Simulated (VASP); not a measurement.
Input of a VASP 6.6.1 run:

Contents of INCAR:

```
SYSTEM = Al5Ga2Se2Br4
PREC = Accurate
ENCUT = 400
EDIFF = 1E-6
ISMEAR = -1
SIGMA = 0.1
LREAL = .FALSE.
LASPH = .TRUE.
NELM = 120
ALGO = Normal
ISIF = 2
LWAVE = .FALSE.
LCHARG = .FALSE.
GGA = PE
NBANDS = 52
GGA_COMPAT = .FALSE.
```

KPOINTS

```
Automatic mesh
0
G
  3 4 1
  0 0 0
```

Contents of POSCAR:

```
Al5Ga2Se2Br4
1.0
   -5.6424060000     -0.0183250000      0.0762960000
   -1.4189320000      3.8328120000     -0.0360940000
    0.1922880000      0.2100160000    -14.9458200000
Al Br Se Ga
5 4 2 2
Direct
    0.1487299459      0.6970843153      0.7713428864
    0.1349748168      0.7112707742      0.4598756998
    0.5533883035      0.4875387475      0.9251841713
    0.5429741017      0.4990830193      0.6200033086
    0.9948127927      0.4344745222      0.3080612046
    0.6236391872      0.9691919972      0.7631679064
    0.6278579928      0.9646696042      0.4641801700
    0.0386479213      0.2761210464      0.9249160213
    0.0448462040      0.2506529601      0.6207771483
    0.0273077273      0.4310393391      0.0741689340
    0.6139332417      0.1197730775      0.2060682894
    0.1709647312      0.8634556326      0.2135923862
    0.4438042352      0.7121042166      0.0701143061
```

Potentials or basis: VASP PAW PBE potentials, release 64 (Al, Br, Se, Ga_d).

Run with:

```console
$ cat potpaw_PBE.64/Al/POTCAR potpaw_PBE.64/Br/POTCAR potpaw_PBE.64/Se/POTCAR potpaw_PBE.64/Ga_d/POTCAR > POTCAR
$ mpirun -np 1 vasp_std > vasp.out
```

(1) Predict the pressure.

(2) What does it give for the largest force?

(3) Estimate the band gap on the k mesh.

## Answers

(1) 1.5 GPa.

(2) 3.622 eV/Å.

(3) zero (an odd number of electrons rules out a gap without spin polarisation).

Caveat: the k points lie up to 0.42 Å⁻¹ apart, too coarse for converged energies and pressures of a metal; an odd number of electrons without spin polarisation forces a metal; a magnetic or distorted state may lie lower.

Cost: the PBE single point behind this (13 atoms in its input) took 1.8 min (wall time) on one MPI rank of Intel Xeon 8481C. The host was shared, so the time is rough.
